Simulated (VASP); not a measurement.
# ZnSnSb2 (P-4m2) in VASP: a series of runs

Runs on ZnSnSb2. Level: LDA. Tasks: single point.

Program: VASP 6.6.1. These are calculated values, not measurements. Logs are shortened: lines on timing, memory, paths and dates and some standing lists are left out, and cuts for length are marked.

### 1 The cell of the first run

The structure is tetragonal, space group P-4m2 (No. 115). Conventional cell: a = 4.486 Å, b = 4.486 Å, c = 6.276 Å, α = 90.00°, β = 90.00°, γ = 90.00°. Zn (site symmetry -4m2) has 4 Sb at 2.64 Å within 3.5 Å. Within 3.7 Å of Sn (site symmetry -4m2) lie 4 Sb at 2.84 Å. Within 3.5 Å of Sb (site symmetry 2mm) lie 2 Zn at 2.64 Å and 2 Sn at 2.84 Å.

### 2 Single point, LDA

INCAR reads:

```
  PREC = Accurate
  ENCUT = 500
  EDIFF = 1E-6
  ISMEAR = -1
  SIGMA = 0.1
  LREAL = False
  LASPH = True
  NELM = 120
  ALGO = Normal
  ISIF = 2
  LWAVE = False
  LCHARG = False
  GGA = CA
  NBANDS = 26
  GGA_COMPAT = False
```

KPOINTS reads:

```
regular mesh
0
Gamma
  4 4 4
```

POSCAR reads:

```
ZnSnSb2
1.0
    4.4856440000      0.0000000000      0.0000000000
    0.0000000000      4.4856440000      0.0000000000
    0.0000000000      0.0000000000      6.2755420000
Zn Sn Sb
1 1 2
Direct
    0.0000000000      0.0000000000      0.0000000000
    0.5000000000      0.5000000000      0.5000000000
    0.0000000000      0.5000000000      0.2224030000
    0.5000000000      0.0000000000      0.7775970000
```

Potentials or basis: VASP PAW LDA potentials, release 64 (Zn, Sn_d, Sb).

On the command line:

```sh
cat potpaw_LDA.64/Zn/POTCAR potpaw_LDA.64/Sn_d/POTCAR potpaw_LDA.64/Sb/POTCAR > POTCAR
mpirun -np 1 vasp_std > vasp.out
```

OUTCAR:

```text
PREC = Accurate
   ENCUT = 500
   EDIFF = 1E-6
   ISMEAR = -1
   LREAL = False
   LASPH = True
   NELM = 120
   ISIF = 2
   GGA = CA

 ion  position               nearest neighbor table
   1  0.000  0.000  0.000-   3 2.64   4 2.64   3 2.64   4 2.64
   2  0.500  0.500  0.500-   3 2.84   4 2.84   4 2.84   3 2.84
   3  0.000  0.500  0.222-   1 2.64   1 2.64   2 2.84   2 2.84
   4  0.500  0.000  0.778-   1 2.64   1 2.64   2 2.84   2 2.84

  LATTYP: Found a simple tetragonal cell.
 ALAT       =     4.4856440000
 C/A-ratio  =     1.3990280994

  Lattice vectors:

 A1 = (   4.4856440000,   0.0000000000,   0.0000000000)
 A2 = (   0.0000000000,   4.4856440000,   0.0000000000)
 A3 = (   0.0000000000,   0.0000000000,   6.2755420000)

Analysis of symmetry for initial positions (statically):
=====================================================================
 Subroutine PRICEL returns:
 Original cell was already a primitive cell.

 Routine SETGRP: Setting up the symmetry group for a
 simple tetragonal supercell.

 Subroutine GETGRP returns: Found  8 space group operations
 (whereof  8 operations were pure point group operations)
 out of a pool of 16 trial point group operations.

The static configuration has the point symmetry D_2d.

Analysis of symmetry for dynamics (positions and initial velocities):
=====================================================================
 Subroutine PRICEL returns:
 Original cell was already a primitive cell.

 Routine SETGRP: Setting up the symmetry group for a
 simple tetragonal supercell.

 Subroutine GETGRP returns: Found  8 space group operations
 (whereof  8 operations were pure point group operations)
 out of a pool of 16 trial point group operations.

The dynamic configuration has the point symmetry D_2d.

 Subroutine INISYM returns: Found  8 space group operations
 (whereof  8 operations are pure point group operations),
 and found     1 'primitive' translations

----------------------------------------------------------------------------------------

                                     Primitive cell

  volume of cell :     126.2702

  direct lattice vectors                    reciprocal lattice vectors
     4.485644000  0.000000000  0.000000000     0.222933429  0.000000000  0.000000000
     0.000000000  4.485644000  0.000000000     0.000000000  0.222933429  0.000000000
     0.000000000  0.000000000  6.275542000     0.000000000  0.000000000  0.159348786

  length of vectors
     4.485644000  4.485644000  6.275542000     0.222933429  0.222933429  0.159348786

  position of ions in fractional coordinates (direct lattice)
     0.000000000  0.000000000  0.000000000
     0.500000000  0.500000000  0.500000000
     0.000000000  0.500000000  0.222403000
     0.500000000  0.000000000  0.777597000

  ion indices of the primitive-cell ions
   primitive index   ion index
                 1           1
                 2           2
                 3           3
                 4           4

----------------------------------------------------------------------------------------

 KPOINTS: regular mesh

Automatic generation of k-mesh.
 Grid dimensions read from file:
 generate k-points for:    4    4    4

 Generating k-lattice:

  Cartesian coordinates                     Fractional coordinates (reciprocal lattice)
     0.055733357  0.000000000  0.000000000     0.250000000  0.000000000  0.000000000
     0.000000000  0.055733357  0.000000000     0.000000000  0.250000000  0.000000000
     0.000000000  0.000000000  0.039837197     0.000000000  0.000000000  0.250000000

  Length of vectors
     0.055733357  0.055733357  0.039837197

  Shift w.r.t. Gamma in fractional coordinates (k-lattice)
     0.000000000  0.000000000  0.000000000

 Subroutine IBZKPT returns following result:
 ===========================================

 Found     18 irreducible k-points:

 Following reciprocal coordinates:
            Coordinates               Weight
  0.000000  0.000000  0.000000      1.000000
  0.250000  0.000000  0.000000      4.000000
  0.500000  0.000000  0.000000      2.000000
  0.250000  0.250000  0.000000      4.000000
  0.500000  0.250000  0.000000      4.000000
  0.500000  0.500000  0.000000      1.000000
[... 10 lines left out ...]
  0.500000  0.250000  0.500000      4.000000
  0.500000  0.500000  0.500000      1.000000
   k-points           NKPTS =     18   k-points in BZ     NKDIM =     18   number of bands    NBANDS=     26
   number of dos      NEDOS =    301   number of ions     NIONS =      4
   total plane-waves  NPLWV =  62208
   dimension x,y,z NGX =    36 NGY =   36 NGZ =   48
   dimension x,y,z NGXF=    72 NGYF=   72 NGZF=   96
   ions per type =               1   1   2
   NGX,Y,Z   is equivalent  to a cutoff of  13.34, 13.34, 12.72 a.u.
   NGXF,Y,Z  is equivalent  to a cutoff of  26.68, 26.68, 25.43 a.u.
 SYSTEM =  unknown system
   PREC   = accura    normal or accurate (medium, high low for compatibility)
   ISTART =      0    job   : 0-new  1-cont  2-samecut
   ICHARG =      2    charge: 1-file 2-atom 10-const
   ISPIN  =      1    spin polarized calculation?
   LNONCOLLINEAR =      F non collinear calculations
   LSORBIT =      F    spin-orbit coupling
   LASPH  =      T    aspherical Exc in radial PAW
   ENCUT  =  500.0 eV  36.75 Ry    6.06 a.u.   8.18  8.18 11.44*2*pi/ulx,y,z
   NELM   =    120;   NELMIN=  2; NELMDL= -5     # of ELM steps
   EDIFF  = 0.1E-05   stopping-criterion for ELM
   LREAL  =      F    real-space projection
   EDIFFG = 0.1E-04   stopping-criterion for IOM
   NSW    =      0    number of steps for IOM
   IBRION =     -1    ionic relax: 0-MD 1-quasi-New 2-CG
   NFREE  =      0    steps in history (QN), initial steepest desc. (CG)
   ISIF   =      2    stress and relaxation
   ISYM   =      2    0-nonsym 1-usesym 2-fastsym
   POTIM  = 0.5000    time-step for ionic-motion
   TEBEG  =    0.0;   TEEND  =   0.0 temperature during run
   PSTRESS=    0.0 pullay stress
   NELECT =      36.0000    total number of electrons
   NUPDOWN=      -1.0000    fix difference up-down
   EMIN   =  10.00;   EMAX   =-10.00  energy-range for DOS
   EFERMI =   0.00;   METHOD = LEGACY
   ISMEAR =    -1;   SIGMA  =   0.10  broadening in eV -4-tet -1-fermi 0-gaus
   EFERMI_NEDOS =   21; number of points for ismear=-14 and -15
   IALGO  =     38    algorithm
   IMIX   =      4    mixing-type and parameters
     AMIX     =   0.40;   BMIX     =  1.00
     AMIX_MAG =   1.60;   BMIX_MAG =  1.00
  volume/ion in A,a.u.               =      31.57       213.03
  Fermi-wavevector in a.u.,A,eV,Ry     =   1.077479  2.036140 15.795826  1.160960
  Thomas-Fermi vector in A             =   2.213392
   LORBIT       =      0    0 simple, 1 ext, 2 COOP (PROOUT), +10 PAW based schemes
   GGA     = CA    functional components
   LHFCALC =     F    Hartree Fock is set to
   AEXX    =    0.0000 exact exchange contribution
   IVDW    =     0    specifies the selected vdW correction
   LEPSILON=     F    determine dielectric tensor
   LRPA    =     F    only Hartree local field effects (RPA)
 non-spin polarized calculation
  energy-cutoff  :      500.00
  volume of cell :      126.27
 maximum number of plane-waves:      3232
 NGX is ok and might be reduce to    36

 number of electron      36.0000014 magnetization

 Free energy of the ion-electron system (eV)
  ---------------------------------------------------
  ext. energy  EPLUGINS =         0.00000000
  ---------------------------------------------------
  free energy    TOTEN  =       -15.91916715 eV

  energy without entropy =      -15.90081474  energy(sigma->0) =      -15.90999094

 E-fermi :   4.3085     XC(G=0):  -9.1257

 val. band max:        4.2052646884   @ k =   0.2500   0.0000   0.0000
 cond. band min:       4.4700063172   @ k =   0.5000   0.5000   0.0000
 fundamental gap:      0.2647416288
 Fermi energy:         4.3085354167

 k-point     1 :       0.0000    0.0000    0.0000
  band No.  band energies     occupation
      1     -17.2099      2.00000
      2     -17.2076      2.00000
      3     -17.2076      2.00000
      4     -17.1860      2.00000
      5     -17.1679      2.00000
      6      -6.8066      2.00000
[... 18 lines left out ...]
     25       9.8969      0.00000
     26      12.3710      0.00000

 k-point     2 :       0.2500    0.0000    0.0000
  band No.  band energies     occupation
      1     -17.2130      2.00000
      2     -17.2074      2.00000
      3     -17.2039      2.00000
      4     -17.1848      2.00000
      5     -17.1690      2.00000
      6      -6.4564      2.00000
[... 18 lines left out ...]
     25      10.6756      0.00000
     26      11.0860      0.00000

 k-point     3 :       0.5000    0.0000    0.0000
  band No.  band energies     occupation
      1     -17.2162      2.00000
      2     -17.2072      2.00000
      3     -17.2006      2.00000
      4     -17.1831      2.00000
      5     -17.1701      2.00000
      6      -5.8007      2.00000
[... 18 lines left out ...]
     25       9.8107      0.00000
     26       9.8271      0.00000

 k-point     4 :       0.2500    0.2500    0.0000
  band No.  band energies     occupation
      1     -17.2131      2.00000
      2     -17.2117      2.00000
      3     -17.1982      2.00000
      4     -17.1841      2.00000
      5     -17.1702      2.00000
      6      -6.1053      2.00000
[... 18 lines left out ...]
     25       9.8744      0.00000
     26      10.0616      0.00000
[... 322 lines left out ...]
      1     -17.2131      2.00000
      2     -17.2118      2.00000
      3     -17.1982      2.00000
      4     -17.1840      2.00000
      5     -17.1702      2.00000
      6      -5.7363      2.00000
[... 18 lines left out ...]
     25       9.5850      0.00000
     26       9.7158      0.00000

 k-point    17 :       0.5000    0.2500    0.5000
  band No.  band energies     occupation
      1     -17.2161      2.00000
      2     -17.2121      2.00000
      3     -17.1941      2.00000
      4     -17.1827      2.00000
      5     -17.1714      2.00000
      6      -5.3667      2.00000
[... 18 lines left out ...]
     25      10.3840      0.00000
     26      11.0773      0.00000

 k-point    18 :       0.5000    0.5000    0.5000
  band No.  band energies     occupation
      1     -17.2158      2.00000
      2     -17.2158      2.00000
      3     -17.1890      2.00000
      4     -17.1822      2.00000
      5     -17.1726      2.00000
      6      -4.8175      2.00000
[... 18 lines left out ...]
     25       9.2137      0.00000
     26       9.6530      0.00000

------------------------ aborting loop because EDIFF is reached ----------------------------------------

  FORCE on cell =-STRESS in cart. coord.  units (eV):
  Direction    XX          YY          ZZ          XY          YZ          ZX
  --------------------------------------------------------------------------------------
  -------------------------------------------------------------------------------------
  Total       -1.3257389     -1.3257389     -1.7141544      0.0000000      0.0000000      0.0000000
  in kB      -16.8216164    -16.8216164    -21.7500212      0.0000000      0.0000000      0.0000000
  external PRESSURE =     -18.4644180 kB  Pullay stress =       0.0000000 kB

 VOLUME and BASIS-vectors are now :
 -----------------------------------------------------------------------------
  energy-cutoff  :      500.00
  volume of cell :      126.27
      direct lattice vectors                 reciprocal lattice vectors
     4.485644000  0.000000000  0.000000000     0.222933429  0.000000000  0.000000000
     0.000000000  4.485644000  0.000000000     0.000000000  0.222933429  0.000000000
     0.000000000  0.000000000  6.275542000     0.000000000  0.000000000  0.159348786

 POSITION                                       TOTAL-FORCE (eV/Angst)
 -----------------------------------------------------------------------------------
      0.00000      0.00000      0.00000        -0.000000     -0.000000      0.000000
      2.24282      2.24282      3.13777         0.000000     -0.000000      0.000000
      0.00000      2.24282      1.39570        -0.000000      0.000000     -0.094549
      2.24282      0.00000      4.87984        -0.000000      0.000000      0.094549
 -----------------------------------------------------------------------------------
    total drift:                                0.000000      0.000000      0.000000

  FREE ENERGIE OF THE ION-ELECTRON SYSTEM (eV)
  ---------------------------------------------------
  free  energy   TOTEN  =       -15.9191671462 eV

  energy  without entropy=      -15.9008147367  energy(sigma->0) =      -15.90999094
```

Wall time 36 s (1 thread of Intel Xeon 8481C, shared host); peak memory 0.23 GiB.

Results:

```yaml
Free_energy: -15.9192 eV
Pressure: -1.8 GPa
Largest_force: 0.095 eV/Å
Band_gap_on_the_k_mesh: zero (bands 18 and 19 overlap by 0.45 eV)
```

Forces in eV/Å, atoms in the order of the input:
```
Zn   0.000  0.000  0.000
Sn   0.000  0.000  0.000
Sb   0.000  0.000 -0.095
Sb   0.000  0.000  0.095
```

Levels at points of the mesh, in eV from the Fermi level:
```tsv
k point	band 16	band 17	band 18	band 19	band 20	band 21
(0.00, 0.00, 0.00)	-0.36	-0.16	0.17	0.17	1.32	1.50
(0.50, 0.00, 0.00)	-2.64	-1.51	-0.66	1.34	2.68	3.54
(0.50, 0.50, 0.00)	-2.39	-2.39	-1.58	0.16	1.15	1.15
(0.00, 0.00, 0.50)	-1.80	-1.21	-1.21	1.04	1.24	2.72
(0.50, 0.00, 0.50)	-1.39	-0.65	-0.60	-0.28	1.25	2.91
(0.50, 0.50, 0.50)	-2.94	-2.94	-2.29	2.57	3.52	3.52
```

Caveat: semilocal functionals underestimate gaps, and a narrow one can read as zero; spin-orbit coupling is left out, which moves the levels of the heavy elements.

### 3 Single point, LDA

INCAR reads:

```
SYSTEM = ZnSnSb2
  ALGO = Normal
  EDIFF = 1E-6
  ENCUT = 500
  GGA_COMPAT = .False.
  ISIF = 2
  ISMEAR = -1
  LASPH = .True.
  LCHARG = .False.
  LREAL = .False.
  LWAVE = .False.
  NBANDS = 26
  NELM = 120
  PREC = Accurate
  SIGMA = 0.1
```

KPOINTS reads:

```
k-points
0
Gamma
  4 4 4
  0 0 0
```

POSCAR is that of step 2.

Potentials or basis: VASP PAW LDA potentials, release 64 (Zn, Sn_d, Sb).

On the command line:

```sh
cat potpaw_LDA.64/Zn/POTCAR potpaw_LDA.64/Sn_d/POTCAR potpaw_LDA.64/Sb/POTCAR > POTCAR
mpirun -np 1 vasp_std > vasp.out
```

Run time: 37 s. Hardware: 1 thread of Intel Xeon 8481C, shared host; peak memory 0.23 GiB.

Results (log left out):

```yaml
Free_energy: -15.9192 eV
Pressure: -1.8 GPa
Largest_force: 0.095 eV/Å
Band_gap_on_the_k_mesh: zero (bands 18 and 19 overlap by 0.45 eV)
```

Forces in eV/Å, atoms in the order of the input:
```
Zn   0.000  0.000  0.000
Sn   0.000  0.000  0.000
Sb   0.000  0.000 -0.095
Sb   0.000  0.000  0.095
```

Stress tensor (GPa, compression positive):
```
-1.68  0.00  0.00
 0.00 -1.68  0.00
 0.00  0.00 -2.18
```

Levels at points of the mesh, in eV from the Fermi level:
| k point | band 16 | band 17 | band 18 | band 19 | band 20 | band 21 |
| --- | --- | --- | --- | --- | --- | --- |
| (0.00, 0.00, 0.00) | -0.36 | -0.16 | 0.17 | 0.17 | 1.32 | 1.50 |
| (0.50, 0.00, 0.00) | -2.64 | -1.51 | -0.66 | 1.34 | 2.68 | 3.54 |
| (0.50, 0.50, 0.00) | -2.39 | -2.39 | -1.58 | 0.16 | 1.15 | 1.15 |
| (0.00, 0.00, 0.50) | -1.80 | -1.21 | -1.21 | 1.04 | 1.24 | 2.72 |
| (0.50, 0.00, 0.50) | -1.39 | -0.65 | -0.60 | -0.28 | 1.25 | 2.91 |
| (0.50, 0.50, 0.50) | -2.94 | -2.94 | -2.29 | 2.57 | 3.52 | 3.52 |

Caveat: semilocal functionals underestimate gaps, and a narrow one can read as zero; spin-orbit coupling is left out, which moves the levels of the heavy elements.

The gap in the log of VASP goes by the Fermi energy; the results here count the filled bands.